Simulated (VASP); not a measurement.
Write the native input for VASP 6.6.1 that does the following.

- Task: single point
- Functional: LDA
- Potentials or basis: VASP PAW LDA potentials, release 64 (Te, Mo_sv)
- Cutoff: 500 eV
- k mesh: 6 × 6 × 1
- Occupations: gaussian, width 0.1 eV
- Spin: no spin polarisation
- Dipole correction: no
- Further INCAR settings: ALGO = Normal; EDIFF = 1e-06; NBANDS = 35

The structure of Te2Mo lies in POSCAR:

```
Te2Mo
1.0
    3.5603917377      0.0000000000      0.0000000000
   -1.7801958688      3.0833896922      0.0000000000
    0.0000000000      0.0000000000     24.8112624000
Te Mo
4 2
Direct
    0.3333333300      0.6666666700      0.0793711400
    0.6666666700      0.3333333300      0.7763605200
    0.6666666700      0.3333333300      0.9206288600
    0.3333333300      0.6666666700      0.2236394800
    0.3333333300      0.6666666700      0.8484585100
    0.6666666700      0.3333333300      0.1515414900
```

One way to write it, as run:

INCAR

```
SYSTEM = Te2Mo
  PREC = Accurate
  ENCUT = 500
  EDIFF = 1E-6
  ISMEAR = 0
  SIGMA = 0.1
  LREAL = .FALSE.
  LASPH = .TRUE.
  NELM = 120
  ALGO = Normal
  ISIF = 2
  LWAVE = .FALSE.
  LCHARG = .FALSE.
  NBANDS = 35
  GGA_COMPAT = .FALSE.
```

KPOINTS

```
regular mesh
0
G
  6 6 1
  0 0 0
```

Potentials or basis: VASP PAW LDA potentials, release 64 (Te, Mo_sv).

Launch:

```sh
$ cat potpaw_LDA.64/Te/POTCAR potpaw_LDA.64/Mo_sv/POTCAR > POTCAR
$ mpirun -np 1 vasp_std > vasp.out
```

It gave:

```
Largest force          : 0.355 eV/Å
Band gap on the k mesh : 1.02 eV
```

Caveat: there is no dipole correction, which matters where the two faces differ; spin-orbit coupling is left out, which moves the levels of the heavy elements.

It took 3.6 min on 1 thread of Intel Xeon 8481C, on a shared host, peak memory 0.31 GiB.
